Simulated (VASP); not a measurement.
Here is a VASP 6.6.1 calculation.

File INCAR:

```
PREC = Accurate
ENCUT = 520
EDIFF = 1E-6
ISMEAR = 0
SIGMA = 0.1
LREAL = F
LASPH = T
NELM = 60
ALGO = Fast
ISIF = 2
LWAVE = F
LCHARG = F
GGA = PE
NBANDS = 63
```

The input KPOINTS:

```
Automatic mesh
0
Gamma
  6 6 6
```

Contents of POSCAR:

```
ScRu3
1.0
    3.6555732401      2.1105461942      2.6870537317
   -3.6555732401      2.1105461942      2.6870537317
    0.0000000000     -4.2210923885      2.6870537317
Sc Ru
2 6
Direct
    0.8639111264      0.8639111264      0.8639111264
    0.5117604390      0.5117604390      0.5117604390
    0.3664984822      0.8167042266      0.0551589236
    0.0551589236      0.3664984822      0.8167042266
    0.5601389374      0.3217568622      0.0092555987
    0.0092555987      0.5601389374      0.3217568622
    0.3217568622      0.0092555987      0.5601389374
    0.8167042266      0.0551589236      0.3664984822
```

Potentials or basis: VASP PAW PBE potentials, release 64 (Sc_sv, Ru_pv).

Launch:

```bash
$ cat potpaw_PBE.64/Sc_sv/POTCAR potpaw_PBE.64/Ru_pv/POTCAR > POTCAR
$ mpirun -np 1 vasp_std > vasp.out
```

Question: Estimate the largest force.

Answer: 0.017 eV/Å.

Question: Predict the band gap on the k mesh.

Answer: Zero (bands 53 and 54 overlap by 0.67 eV).

Forces in eV/Å, atoms in the order of the input:
```
Sc   0.000  0.000 -0.015
Sc   0.000  0.000  0.013
Ru   0.007 -0.015 -0.002
Ru   0.009  0.014 -0.002
Ru   0.010 -0.005  0.002
Ru  -0.001  0.011  0.002
Ru  -0.010 -0.006  0.002
Ru  -0.016  0.001 -0.002
```

Time and hardware: the PBE single point behind this (8 atoms in its input) took 5.4 min of wall time on one MPI rank of Intel Xeon 6975P-C (Granite Rapids). The host was shared with other jobs, which can slow a run.
